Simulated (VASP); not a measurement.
# Os2N (P1) in VASP: single point with r2SCAN

Aim: the single point of Os2N with r2SCAN.

Everything below comes from runs of VASP 6.6.1. Logs are shortened: lines on timing, memory, paths and dates and some standing lists are left out, and cuts for length are marked.

## Step 1: The cell of the first run

The typed cell holds 3 atoms: a = 3.071 Å, b = 3.069 Å, c = 5.310 Å, α = 105.64°, β = 92.56°, γ = 119.23°.

## Step 2: Single point, r2SCAN

Input file POSCAR:

```
Os2N
1.0
    3.0704150000      0.0213510000     -0.0640320000
   -1.5167170000      2.6677000000      0.0346260000
   -0.1209720000     -1.7804670000      5.0007530000
N Os
1 2
Direct
    0.5317320000      0.0523190000      0.5364200000
    0.1988970000      0.4482720000      0.6927140000
    0.6730990000      0.4683490000      0.2733260000
```

Input file INCAR.step1:

```
SYSTEM = Os2N
PREC = Accurate
ENCUT = 580
ISMEAR = 1
SIGMA = 0.0342
LREAL = .FALSE.
LASPH = .TRUE.
NELM = 120
NBANDS = 18
GGA = PE
ALGO = Normal
EDIFF = 1E-5
LWAVE = .TRUE.
LCHARG = .FALSE.
GGA_COMPAT = .FALSE.
```

Input file INCAR.step2:

```
SYSTEM = Os2N
PREC = Accurate
ENCUT = 580
EDIFF = 1E-6
ISMEAR = 1
SIGMA = 0.0342
LREAL = .FALSE.
LASPH = .TRUE.
NELM = 120
ALGO = Normal
ISIF = 2
LWAVE = .FALSE.
LCHARG = .TRUE.
METAGGA = R2SCAN
LMIXTAU = .TRUE.
LELF = .TRUE.
LVHAR = .TRUE.
NBANDS = 18
ISTART = 1
GGA_COMPAT = .FALSE.
```

Input file KPOINTS:

```
Automatic mesh
0
Gamma
  7 7 4
  0 0.5 0
```

Potentials or basis: VASP PAW PBE potentials, release 64 (N, Os).

Command:

```console
$ cat potpaw_PBE.64/N/POTCAR potpaw_PBE.64/Os/POTCAR > POTCAR
$ cp INCAR.step1 INCAR
$ mpirun -np 1 vasp_std > vasp.out
$ cp INCAR.step2 INCAR
$ mpirun -np 1 vasp_std > vasp.out
```

OUTCAR:

```text
SYSTEM = Os2N
   PREC = Accurate
   ENCUT = 580
   EDIFF = 1E-6
   ISMEAR = 1
   LREAL = .FALSE.
   LASPH = .TRUE.
   NELM = 120
   ISIF = 2
   METAGGA = R2SCAN
   ISTART = 1

 ion  position               nearest neighbor table
   1  0.532  0.052  0.536-   2 1.80   2 1.99   2 2.06   3 2.06   3 2.19   3 2.41
   2  0.199  0.448  0.693-   1 1.80   1 1.99   1 2.06   3 2.71   3 2.72   3 2.82   3 3.32   3 3.37

   3  0.673  0.468  0.273-   1 2.06   1 2.19   1 2.41   2 2.71   2 2.72   2 2.82   2 3.32   2 3.37

  LATTYP: Found a triclinic cell.
 ALAT       =     3.0689171882
 B/A-ratio  =     1.0120099917
 C/A-ratio  =     1.9595600141
 COS(alpha) =     0.0156863373
 COS(beta)  =     0.4874027331
 COS(gamma) =     0.5052836130

  Lattice vectors:

 A1 = (  -1.5167170000,   2.6677000000,   0.0346260000)
 A2 = (   1.5536980000,   2.6890510000,  -0.0294060000)
 A3 = (  -2.9494430000,   1.7591160000,  -4.9367210000)

Analysis of symmetry for initial positions (statically):
=====================================================================
 Subroutine PRICEL returns:
 Original cell was already a primitive cell.

 Routine SETGRP: Setting up the symmetry group for a
 triclinic supercell.

 Subroutine GETGRP returns: Found  1 space group operations
 (whereof  1 operations were pure point group operations)
 out of a pool of  2 trial point group operations.

The static configuration has the point symmetry C_1 .

Analysis of symmetry for dynamics (positions and initial velocities):
=====================================================================
 Subroutine PRICEL returns:
 Original cell was already a primitive cell.

 Routine SETGRP: Setting up the symmetry group for a
 triclinic supercell.

 Subroutine GETGRP returns: Found  1 space group operations
 (whereof  1 operations were pure point group operations)
 out of a pool of  2 trial point group operations.

The dynamic configuration has the point symmetry C_1 .

 Subroutine INISYM returns: Found  1 space group operations
 (whereof  1 operations are pure point group operations),
 and found     1 'primitive' translations

----------------------------------------------------------------------------------------

[... 88 lines left out ...]
   ISPIN  =      1    spin polarized calculation?
   LNONCOLLINEAR =      F non collinear calculations
   LSORBIT =      F    spin-orbit coupling
   LASPH  =      T    aspherical Exc in radial PAW
   ENCUT  =  580.0 eV  42.63 Ry    6.53 a.u.   6.03  6.03 10.43*2*pi/ulx,y,z
   NELM   =    120;   NELMIN=  2; NELMDL=  0     # of ELM steps
   EDIFF  = 0.1E-05   stopping-criterion for ELM
   LREAL  =      F    real-space projection
   EDIFFG = 0.1E-04   stopping-criterion for IOM
   NSW    =      0    number of steps for IOM
   IBRION =     -1    ionic relax: 0-MD 1-quasi-New 2-CG
   NFREE  =      0    steps in history (QN), initial steepest desc. (CG)
   ISIF   =      2    stress and relaxation
   ISYM   =      2    0-nonsym 1-usesym 2-fastsym
   POTIM  = 0.5000    time-step for ionic-motion
   TEBEG  =    0.0;   TEEND  =   0.0 temperature during run
   PSTRESS=    0.0 pullay stress
   NELECT =      21.0000    total number of electrons
   NUPDOWN=      -1.0000    fix difference up-down
   EMIN   =  10.00;   EMAX   =-10.00  energy-range for DOS
   EFERMI =   0.00;   METHOD = LEGACY
   ISMEAR =     1;   SIGMA  =   0.03  broadening in eV -4-tet -1-fermi 0-gaus
   EFERMI_NEDOS =   21; number of points for ismear=-14 and -15
   IALGO  =     38    algorithm
   IMIX   =      4    mixing-type and parameters
     AMIX     =   0.40;   BMIX     =  1.00
     AMIX_MAG =   1.60;   BMIX_MAG =  1.00
  volume/ion in A,a.u.               =      13.71        92.49
  Fermi-wavevector in a.u.,A,eV,Ry     =   1.308586  2.472869 23.298584  1.712398
  Thomas-Fermi vector in A             =   2.439243
   LORBIT       =      0    0 simple, 1 ext, 2 COOP (PROOUT), +10 PAW based schemes
   METAGGA = R2SCAN    functional components
   LHFCALC =     F    Hartree Fock is set to
   AEXX    =    0.0000 exact exchange contribution
   IVDW    =     0    specifies the selected vdW correction
   LEPSILON=     F    determine dielectric tensor
   LRPA    =     F    only Hartree local field effects (RPA)
 non-spin polarized calculation
 Methfessel and Paxton  Order N= 1 SIGMA  =   0.03
  energy-cutoff  :      580.00
  volume of cell :       41.12
 maximum number of plane-waves:      1323
   NGX = 13   NGY = 13   NGZ = 21

 number of electron      21.0000001 magnetization

 Free energy of the ion-electron system (eV)
  ---------------------------------------------------
  ext. energy  EPLUGINS =         0.00000000
  ---------------------------------------------------
  free energy    TOTEN  =      -109.51052458 eV

  energy without entropy =     -109.51055680  energy(sigma->0) =     -109.51053532

 E-fermi :   7.4721     XC(G=0): -13.6243

 val. band max:        7.4714122786   @ k =   0.1429   0.2143   0.2500
 cond. band min:       7.4736528494   @ k =   0.0000  -0.0714   0.2500
 fundamental gap:      0.0022405708
 Fermi energy:         7.4720508232

 k-point     1 :      -0.0000    0.0714    0.0000
  band No.  band energies     occupation
      1     -12.6595      2.00000
      2      -2.7448      2.00000
      3      -2.0770      2.00000
      4      -1.8193      2.00000
      5       2.3640      2.00000
      6       3.3731      2.00000
[... 481 lines left out ...]
      5       2.4433      2.00000
      6       3.3671      2.00000
[... 10 lines left out ...]
     17      15.9024      0.00000
     18      16.8992      0.00000

 [... further k-points ...]

------------------------ aborting loop because EDIFF is reached ----------------------------------------

  FORCE on cell =-STRESS in cart. coord.  units (eV):
  Direction    XX          YY          ZZ          XY          YZ          ZX
  --------------------------------------------------------------------------------------
  -------------------------------------------------------------------------------------
  Total        6.3688251      1.0856408     -4.3141707      3.2927551      2.4423988      2.7422939
  in kB      248.1607200     42.3018996   -168.1012866    128.3019176     95.1678573    106.8532446
  external PRESSURE =      40.7871110 kB  Pullay stress =       0.0000000 kB

 VOLUME and BASIS-vectors are now :
 -----------------------------------------------------------------------------
  energy-cutoff  :      580.00
  volume of cell :       41.12
      direct lattice vectors                 reciprocal lattice vectors
     3.070415000  0.021351000 -0.064032000     0.325940184  0.184358506  0.073523702
    -1.516717000  2.667700000  0.034626000     0.000175974  0.373229932  0.132888960
    -0.120972000 -1.780467000  5.000753000     0.004172273 -0.000223689  0.199991173

 POSITION                                       TOTAL-FORCE (eV/Angst)
 -----------------------------------------------------------------------------------
      1.48839     -0.80415      2.65027        -2.045789     -1.539017     -1.539563
     -0.15300     -0.03325      3.46688         2.853387      2.144768      3.845782
      1.32328      0.77714      1.33995        -0.807598     -0.605751     -2.306219
 -----------------------------------------------------------------------------------
    total drift:                                0.000372      0.000178     -0.000086

  FREE ENERGIE OF THE ION-ELECTRON SYSTEM (eV)
  ---------------------------------------------------
  free  energy   TOTEN  =      -109.5105245830 eV

  energy  without entropy=     -109.5105568029  energy(sigma->0) =     -109.51053532
```

Wall time 2.7 min (1 thread of Intel Xeon Platinum 8375C at 2.90GHz (Ice Lake), shared host); peak memory 0.23 GiB.

What came out:

* Free energy: -109.5105 eV
* Pressure: 4.1 GPa
* Largest force: 5.247 eV/Å
* Band gap on the k mesh: zero (an odd number of electrons rules out a gap without spin polarisation)

Forces on the atoms (eV/Å):
```
N   -2.046 -1.539 -1.540
Os   2.853  2.145  3.846
Os  -0.808 -0.606 -2.306
```

Caveat: the stress differs along the axes, from -17 to 25 GPa; the PAW data sets were made with another functional, which shifts forces and pressure a little; spin-orbit coupling is left out, which moves the levels of the heavy elements.
